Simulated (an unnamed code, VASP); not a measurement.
H in VASP and in the unnamed code

Contents of INCAR:

```
SYSTEM = H
PREC = Accurate ; ENCUT = 500
EDIFF = 1E-6 ; ISMEAR = 0
SIGMA = 0.01 ; LREAL = .FALSE.
LASPH = .TRUE. ; NELM = 120
ALGO = Normal ; ISIF = 2
LWAVE = .FALSE. ; LCHARG = .FALSE.
GGA = PS ; NBANDS = 8
GGA_COMPAT = .FALSE.
```

File KPOINTS:

```
Automatic mesh
0
G
  10 10 10
  0 0 0
```

File POSCAR:

```
H
1.0
   -1.7539625964      1.7539625964      2.1828982220
    1.7539625964     -1.7539625964      2.1828982220
    1.7539625964      1.7539625964     -2.1828982220
H
2
Direct
    0.9181793486      0.9181793486      0.0057013759
    0.0869618721      0.0869618721      0.0000000000
```

Input for the unnamed code:

```yaml
crystal:
  lattice:
    - [-1.75396259645, 1.75396259645, 2.18289822204]
    - [1.75396259645, -1.75396259645, 2.18289822204]
    - [1.75396259645, 1.75396259645, -2.18289822204]
  atoms:
    - { symbol: H, position: [0.918179348596, 0.918179348596, 0.005701375856] }
    - { symbol: H, position: [0.086961872143, 0.086961872143, 0.0] }
kpoints:
  mp_grid: { grid: [10, 10, 10] }
scf:
  occupations: { method: fixed }
  convergence: { dr2_threshold: 1.0e-10 }
hamiltonian:
  xc: pbesol
  pseudopotentials: { kind: paw }
output:
  forces: true
  stress: true
  eigenstates:
    kpoints:
      - [0.0, 0.0, 0.0]
      - [0.5, 0.0, -0.5]
      - [0.0, 0.5, 0.0]
      - [0.5, 0.0, 0.0]
      - [0.0, 0.5, -0.5]
      - [1.5, -0.5, -0.5]
      - [-0.75, 0.25, 0.25]
      - [-0.5, 0.5, 0.0]
      - [0.0, 0.0, -0.5]
  eigenvalues: true
```

Change from the starting cell: atom 1 moved by [0.01, 0.01, 0.01] A, PAW files.

Alike in both runs: task single point; functional PBEsol; k mesh 10 × 10 × 10; no spin polarisation.

|  | VASP | unnamed code |
| --- | --- | --- |
| version | VASP 6.6.1 | unnamed code |
| potentials or method | VASP PAW PBE potentials, release 64 (H) | PAW with the unnamed code's default frozen-core files, scalar-relativistic |
| plane-wave cutoff (eV) | 500 | 420 |
| occupations | gaussian, width 0.01 eV | fixed |
| valence electrons in the cell | 2 | 2 |

VASP gave:

| Item | Value |
| --- | --- |
| gap on the k mesh at the Fermi level (eV) | 8.94 |
| pressure (GPa) | 0.3 |
| traceless stress, the component that is largest in VASP (GPa) | 0.99 |
| rms of the force components (eV/Å) | 0.197 |

Q: What did the unnamed code give for the same quantities?

A: gap on the k mesh at the Fermi level (eV): 8.94; pressure (GPa): 0.5; traceless stress, the component that is largest in VASP (GPa): 1.01; rms of the force components (eV/Å): 0.194.

VASP's potentials were made for PBE, not for PBEsol. Atom by atom the forces differ by 0.003 eV/Å (rms over components).

Time and hardware:

|  | VASP | unnamed code |
| --- | --- | --- |
| wall time | not given | 3.4 s |
| run on | 1 core | 1 thread |
| processor | Intel Xeon Platinum 8375C (Ice Lake) | Arm Neoverse V1 |
| launch command | `mpirun -np 1 vasp_std > vasp.out` | `dft run input.yaml --threads 1 --pin off --max-ram 3072MiB --backend cpu --events-out ev --progress --plain --runs-dir out` |

Each run was timed once on a shared host, so it is rough. A time includes anything else that the run computed. The unnamed code was a development build.
